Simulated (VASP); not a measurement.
# Ga2FeN2 (P4/mmm) in VASP: further runs

Runs on Ga2FeN2. Level: PBE. Tasks: single point.

Everything below comes from runs of VASP 6.6.1. Logs are shortened: lines on timing, memory, paths and dates and some standing lists are left out, and cuts for length are marked.

### 1 The cell of the first run

Symmetry: P4/mmm, No. 123, tetragonal system. Conventional cell: a = 4.681 Å, b = 4.681 Å, c = 4.781 Å, α = 90.00°, β = 90.00°, γ = 90.00°. Ga (site symmetry mmm) has 2 Fe at 2.34 Å and 4 N at 2.96 Å within 3.1 Å. Fe (site symmetry 4/mmm) has 2 N at 1.82 Å and 4 Ga at 2.34 Å within 2.4 Å. Within 1.5 Å of N (site symmetry 4mm) lie 1 N at 1.15 Å.

### 2 Single point, PBE

Input file INCAR:

```
PREC = Accurate
ENCUT = 520
EDIFF = 1E-6
ISMEAR = 0
SIGMA = 0.1
LREAL = False
LASPH = True
NELM = 100
ALGO = Normal
ISIF = 2
LWAVE = False
LCHARG = False
GGA = PE
NBANDS = 30
```

Input file KPOINTS:

```
regular mesh
0
Gamma
  8 8 6
```

Input file POSCAR:

```
Ga2FeN2
1.0
    4.6806217482      0.0000000000      0.0000000000
    0.0000000000      4.6806217482      0.0000000000
    0.0000000000      0.0000000000      4.7805194275
Ga Fe N
2 1 2
Direct
    0.0000000000      0.5000000000      0.5000000000
    0.5000000000      0.0000000000      0.5000000000
    0.0000000000      0.0000000000      0.5000000000
    0.0000000000      0.0000000000      0.8796798141
    0.0000000000      0.0000000000      0.1203201859
```

Potentials or basis: VASP PAW PBE potentials, release 64 (Ga_d, Fe, N).

Command:

```bash
cat potpaw_PBE.64/Ga_d/POTCAR potpaw_PBE.64/Fe/POTCAR potpaw_PBE.64/N/POTCAR > POTCAR
mpirun -np 1 vasp_std > vasp.out
```

OUTCAR:

```text
PREC = Accurate
   ENCUT = 520
   EDIFF = 1E-6
   ISMEAR = 0
   LREAL = False
   LASPH = True
   NELM = 100
   ISIF = 2
   GGA = PE

 ion  position               nearest neighbor table
   1  0.000  0.500  0.500-   3 2.34   3 2.34
   2  0.500  0.000  0.500-   3 2.34   3 2.34
   3  0.000  0.000  0.500-   4 1.82   5 1.82   1 2.34   2 2.34   1 2.34   2 2.34
   4  0.000  0.000  0.880-   5 1.15   3 1.82
   5  0.000  0.000  0.120-   4 1.15   3 1.82

  LATTYP: Found a simple tetragonal cell.
 ALAT       =     4.6806217482
 C/A-ratio  =     1.0213428225

  Lattice vectors:

 A1 = (   4.6806217482,   0.0000000000,   0.0000000000)
 A2 = (   0.0000000000,   4.6806217482,   0.0000000000)
 A3 = (   0.0000000000,   0.0000000000,   4.7805194275)

Analysis of symmetry for initial positions (statically):
=====================================================================
 Subroutine PRICEL returns:
 Original cell was already a primitive cell.

 Routine SETGRP: Setting up the symmetry group for a
 simple tetragonal supercell.

 Subroutine GETGRP returns: Found 16 space group operations
 (whereof 16 operations were pure point group operations)
 out of a pool of 16 trial point group operations.

The static configuration has the point symmetry D_4h.

Analysis of symmetry for dynamics (positions and initial velocities):
=====================================================================
 Subroutine PRICEL returns:
 Original cell was already a primitive cell.

 Routine SETGRP: Setting up the symmetry group for a
 simple tetragonal supercell.

 Subroutine GETGRP returns: Found 16 space group operations
 (whereof 16 operations were pure point group operations)
 out of a pool of 16 trial point group operations.

The dynamic configuration has the point symmetry D_4h.

 Subroutine INISYM returns: Found 16 space group operations
 (whereof 16 operations are pure point group operations),
 and found     1 'primitive' translations

----------------------------------------------------------------------------------------

                                     Primitive cell

  volume of cell :     104.7327

  direct lattice vectors                    reciprocal lattice vectors
     4.680621748  0.000000000  0.000000000     0.213646830  0.000000000  0.000000000
     0.000000000  4.680621748  0.000000000     0.000000000  0.213646830  0.000000000
     0.000000000  0.000000000  4.780519427     0.000000000  0.000000000  0.209182290

  length of vectors
     4.680621748  4.680621748  4.780519427     0.213646830  0.213646830  0.209182290

  position of ions in fractional coordinates (direct lattice)
     0.000000000  0.500000000  0.500000000
     0.500000000  0.000000000  0.500000000
     0.000000000  0.000000000  0.500000000
     0.000000000  0.000000000  0.879679814
     0.000000000  0.000000000  0.120320186

  ion indices of the primitive-cell ions
   primitive index   ion index
                 1           1
                 2           2
                 3           3
                 4           4
                 5           5

----------------------------------------------------------------------------------------

 KPOINTS: regular mesh

Automatic generation of k-mesh.
 Grid dimensions read from file:
 generate k-points for:    8    8    6

 Generating k-lattice:

  Cartesian coordinates                     Fractional coordinates (reciprocal lattice)
     0.026705854  0.000000000  0.000000000     0.125000000  0.000000000  0.000000000
     0.000000000  0.026705854  0.000000000     0.000000000  0.125000000  0.000000000
     0.000000000  0.000000000  0.034863715     0.000000000  0.000000000  0.166666667

  Length of vectors
     0.026705854  0.026705854  0.034863715

  Shift w.r.t. Gamma in fractional coordinates (k-lattice)
     0.000000000  0.000000000  0.000000000

 Subroutine IBZKPT returns following result:
 ===========================================

 Found     60 irreducible k-points:

 Following reciprocal coordinates:
            Coordinates               Weight
  0.000000  0.000000  0.000000      1.000000
  0.125000  0.000000  0.000000      4.000000
  0.250000  0.000000  0.000000      4.000000
  0.375000  0.000000  0.000000      4.000000
  0.500000  0.000000  0.000000      2.000000
  0.125000  0.125000  0.000000      4.000000
[... 16 lines left out ...]
  0.375000  0.125000  0.166667     16.000000
  0.500000  0.125000  0.166667      8.000000
 [... further k-points ...]
   k-points           NKPTS =     60   k-points in BZ     NKDIM =     60   number of bands    NBANDS=     30
   number of dos      NEDOS =    301   number of ions     NIONS =      5
   total plane-waves  NPLWV =  46656
   dimension x,y,z NGX =    36 NGY =   36 NGZ =   36
   dimension x,y,z NGXF=    72 NGYF=   72 NGZF=   72
   ions per type =               2   1   2
   NGX,Y,Z   is equivalent  to a cutoff of  12.79, 12.79, 12.52 a.u.
   NGXF,Y,Z  is equivalent  to a cutoff of  25.57, 25.57, 25.04 a.u.
 SYSTEM =  unknown system
   PREC   = accura    normal or accurate (medium, high low for compatibility)
   ISTART =      0    job   : 0-new  1-cont  2-samecut
   ICHARG =      2    charge: 1-file 2-atom 10-const
   ISPIN  =      1    spin polarized calculation?
   LNONCOLLINEAR =      F non collinear calculations
   LSORBIT =      F    spin-orbit coupling
   LASPH  =      T    aspherical Exc in radial PAW
   ENCUT  =  520.0 eV  38.22 Ry    6.18 a.u.   8.70  8.70  8.89*2*pi/ulx,y,z
   NELM   =    100;   NELMIN=  2; NELMDL= -5     # of ELM steps
   EDIFF  = 0.1E-05   stopping-criterion for ELM
   LREAL  =      F    real-space projection
   EDIFFG = 0.1E-04   stopping-criterion for IOM
   NSW    =      0    number of steps for IOM
   IBRION =     -1    ionic relax: 0-MD 1-quasi-New 2-CG
   NFREE  =      0    steps in history (QN), initial steepest desc. (CG)
   ISIF   =      2    stress and relaxation
   ISYM   =      2    0-nonsym 1-usesym 2-fastsym
   POTIM  = 0.5000    time-step for ionic-motion
   TEBEG  =    0.0;   TEEND  =   0.0 temperature during run
   PSTRESS=    0.0 pullay stress
   NELECT =      44.0000    total number of electrons
   NUPDOWN=      -1.0000    fix difference up-down
   EMIN   =  10.00;   EMAX   =-10.00  energy-range for DOS
   EFERMI =   0.00;   METHOD = LEGACY
   ISMEAR =     0;   SIGMA  =   0.10  broadening in eV -4-tet -1-fermi 0-gaus
   EFERMI_NEDOS =   21; number of points for ismear=-14 and -15
   IALGO  =     38    algorithm
   IMIX   =      4    mixing-type and parameters
     AMIX     =   0.40;   BMIX     =  1.00
     AMIX_MAG =   1.60;   BMIX_MAG =  1.00
  volume/ion in A,a.u.               =      20.95       141.35
  Fermi-wavevector in a.u.,A,eV,Ry     =   1.226116  2.317024 20.454470  1.503361
  Thomas-Fermi vector in A             =   2.361129
   LORBIT       =      0    0 simple, 1 ext, 2 COOP (PROOUT), +10 PAW based schemes
   GGA     = PE    functional components
   LHFCALC =     F    Hartree Fock is set to
   AEXX    =    0.0000 exact exchange contribution
   IVDW    =     0    specifies the selected vdW correction
   LEPSILON=     F    determine dielectric tensor
   LRPA    =     F    only Hartree local field effects (RPA)
 non-spin polarized calculation
 Gauss-broadening in eV      SIGMA  =   0.10
  energy-cutoff  :      520.00
  volume of cell :      104.73
 maximum number of plane-waves:      2852
 NGX is ok and might be reduce to    36
   NGX = 17   NGY = 17   NGZ = 17

 number of electron      43.9999987 magnetization

 Free energy of the ion-electron system (eV)
  ---------------------------------------------------
  ext. energy  EPLUGINS =         0.00000000
  ---------------------------------------------------
  free energy    TOTEN  =       -30.35126612 eV

  energy without entropy =      -30.34775426  energy(sigma->0) =      -30.34951019

 E-fermi :   2.7346     XC(G=0):  -8.4010

 val. band max:        2.6795520580   @ k =   0.2500   0.0000   0.1667
 cond. band min:       2.7381633081   @ k =   0.2500   0.0000   0.5000
 fundamental gap:      0.0586112501
 Fermi energy:         2.7346402567

 k-point     1 :       0.0000    0.0000    0.0000
  band No.  band energies     occupation
      1     -20.9528      2.00000
      2     -12.6537      2.00000
      3     -12.6064      2.00000
      4     -12.6064      2.00000
      5     -12.5935      2.00000
      6     -12.5497      2.00000
[... 22 lines left out ...]
     29       6.3794      0.00000
     30       7.6174      0.00000

 k-point     2 :       0.1250    0.0000    0.0000
  band No.  band energies     occupation
      1     -20.9523      2.00000
      2     -12.6506      2.00000
      3     -12.6060      2.00000
      4     -12.6058      2.00000
      5     -12.5952      2.00000
      6     -12.5442      2.00000
[... 22 lines left out ...]
     29       6.4596      0.00000
     30       7.2262      0.00000

 k-point     3 :       0.2500    0.0000    0.0000
  band No.  band energies     occupation
      1     -20.9508      2.00000
      2     -12.6425      2.00000
      3     -12.6050      2.00000
      4     -12.6042      2.00000
      5     -12.6005      2.00000
      6     -12.5312      2.00000
[... 22 lines left out ...]
     29       6.5868      0.00000
     30       6.6198      0.00000

 k-point     4 :       0.3750    0.0000    0.0000
  band No.  band energies     occupation
      1     -20.9495      2.00000
      2     -12.6316      2.00000
      3     -12.6089      2.00000
      4     -12.6039      2.00000
      5     -12.6026      2.00000
      6     -12.5237      2.00000
[... 616 lines left out ...]
     29       6.1949      0.00000
     30       7.8254      0.00000

 k-point    23 :       0.3750    0.1250    0.1667
  band No.  band energies     occupation
      1     -20.9381      2.00000
      2     -12.6308      2.00000
      3     -12.6105      2.00000
      4     -12.6095      2.00000
      5     -12.5963      2.00000
      6     -12.5341      2.00000
[... 22 lines left out ...]
     29       6.3753      0.00000
     30       7.7434      0.00000

 k-point    24 :       0.5000    0.1250    0.1667
  band No.  band energies     occupation
      1     -20.9376      2.00000
      2     -12.6209      2.00000
      3     -12.6188      2.00000
      4     -12.6105      2.00000
      5     -12.5952      2.00000
      6     -12.5356      2.00000
[... 22 lines left out ...]
     29       6.3184      0.00000
     30       7.7080      0.00000

 [... further k-points ...]
[... 5 lines left out ...]
  --------------------------------------------------------------------------------------
  -------------------------------------------------------------------------------------
  Total       -0.0108268     -0.0108268      1.1398425      0.0000000     -0.0000000      0.0000000
  in kB       -0.1656260     -0.1656260     17.4370588      0.0000000     -0.0000000      0.0000000
  external PRESSURE =       5.7019356 kB  Pullay stress =       0.0000000 kB

 VOLUME and BASIS-vectors are now :
 -----------------------------------------------------------------------------
  energy-cutoff  :      520.00
  volume of cell :      104.73
      direct lattice vectors                 reciprocal lattice vectors
     4.680621748  0.000000000  0.000000000     0.213646830  0.000000000  0.000000000
     0.000000000  4.680621748  0.000000000     0.000000000  0.213646830  0.000000000
     0.000000000  0.000000000  4.780519427     0.000000000  0.000000000  0.209182290

 POSITION                                       TOTAL-FORCE (eV/Angst)
 -----------------------------------------------------------------------------------
      0.00000      2.34031      2.39026         0.000000     -0.000000      0.000000
      2.34031      0.00000      2.39026         0.000000     -0.000000      0.000000
      0.00000      0.00000      2.39026         0.000000     -0.000000      0.000000
      0.00000      0.00000      4.20533         0.000000     -0.000000     -0.677890
      0.00000      0.00000      0.57519         0.000000      0.000000      0.677890
 -----------------------------------------------------------------------------------
    total drift:                                0.000000      0.000000      0.000000

  FREE ENERGIE OF THE ION-ELECTRON SYSTEM (eV)
  ---------------------------------------------------
  free  energy   TOTEN  =       -30.3512661154 eV

  energy  without entropy=      -30.3477542550  energy(sigma->0) =      -30.34951019
```

Run time: 1.7 min. Hardware: 1 thread of AMD EPYC 9R45 (Zen 5), shared host; peak memory 0.29 GiB.

What came out:

- Free energy: -30.3513 eV
- Pressure: 0.6 GPa
- Largest force: 0.678 eV/Å
- Band gap on the k mesh: zero (band 22 reaches 3.67 eV, above the bottom of band 23 at 2.27 eV)

Forces on the atoms (eV/Å):
```
Ga   0.000  0.000  0.000
Ga   0.000  0.000  0.000
Fe   0.000  0.000  0.000
N    0.000  0.000 -0.678
N    0.000  0.000  0.678
```

Caveat: the standard files for N, O and F lose accuracy on very short bonds; the run has no spin polarisation.

### 3 Single point, PBE (volume scaled by 1.03, then relaxed in part)

Input file INCAR:

```
SYSTEM = Ga2FeN2
ALGO     = Normal         ! electronic algorithm
EDIFF    = 1E-7           ! SCF threshold, eV
ENCUT    = 520            ! plane-wave cutoff, eV
GGA      = PE             ! functional
ISIF     = 2              ! what is computed and relaxed
ISMEAR   = 0              ! smearing method
LASPH    = .TRUE.         ! aspherical terms in the spheres
LCHARG   = .TRUE.         ! write CHGCAR
LELF     = .TRUE.         ! ELF
LREAL    = .FALSE.        ! projectors in reciprocal space
LVHAR    = .TRUE.       
LWAVE    = .FALSE.        ! write WAVECAR
NBANDS   = 30             ! bands
NELM     = 100            ! most SCF steps
PREC     = Accurate       ! precision mode
SIGMA    = 0.1            ! smearing width, eV
```

Input file KPOINTS:

```
k-points
0
G
  8 8 6
  0 0 0
```

Input file POSCAR:

```
Ga2FeN2
1.0
    4.7391868093      0.0000000000      0.0000000000
    0.0000000000      4.7391868093      0.0000000000
    0.0000000000      0.0000000000      4.8029907304
Ga Fe N
2 1 2
Direct
    0.0000000000      0.5000000000      0.5000000000
    0.5000000000      0.0000000000      0.5000000000
    0.0000000000      0.0000000000      0.5000000000
    0.0000000000      0.0000000000      0.8800874608
    0.0000000000      0.0000000000      0.1199125392
```

Potentials or basis: VASP PAW PBE potentials, release 64 (Ga_d, Fe, N).

Command:

```bash
cat potpaw_PBE.64/Ga_d/POTCAR potpaw_PBE.64/Fe/POTCAR potpaw_PBE.64/N/POTCAR > POTCAR
mpirun -np 1 vasp_std > vasp.out
```

It took 2 min on 1 thread of AMD EPYC 9R45 (Zen 5), shared host; peak memory 0.3 GiB.

Results (log left out):

```yaml
Free_energy: -30.3389 eV
Pressure: -1.0 GPa
Largest_force: 0.669 eV/Å
Band_gap_on_the_k_mesh: zero (band 22 reaches 3.44 eV, above the bottom of band 23 at 2.12 eV)
```

Forces on the atoms (eV/Å):
```
Ga   0.000  0.000  0.000
Ga   0.000  0.000  0.000
Fe   0.000  0.000  0.000
N    0.000  0.000 -0.669
N    0.000  0.000  0.669
```

Stress tensor (GPa, compression positive):
```
-1.59  0.00  0.00
 0.00 -1.59  0.00
 0.00  0.00  0.04
```

Levels at points of the mesh, in eV from the Fermi level:
| k point | band 20 | band 21 | band 22 | band 23 | band 24 | band 25 |
| --- | --- | --- | --- | --- | --- | --- |
| (0.00, 0.00, 0.00) | -1.40 | -0.46 | -0.46 | 0.50 | 0.82 | 1.16 |
| (0.50, 0.00, 0.00) | -2.57 | -1.87 | 0.88 | 0.92 | 1.65 | 1.68 |
| (0.50, 0.50, 0.00) | -3.23 | -3.11 | -2.24 | 0.08 | 1.81 | 1.81 |
| (0.00, 0.00, 0.50) | -1.39 | -1.16 | -1.16 | -0.44 | 0.29 | 0.65 |
| (0.50, 0.00, 0.50) | -1.43 | -1.34 | -1.16 | 0.52 | 0.89 | 1.08 |
| (0.50, 0.50, 0.50) | -2.23 | -1.32 | -1.32 | 0.30 | 1.31 | 1.31 |

Caveat: the standard files for N, O and F lose accuracy on very short bonds; the run has no spin polarisation.
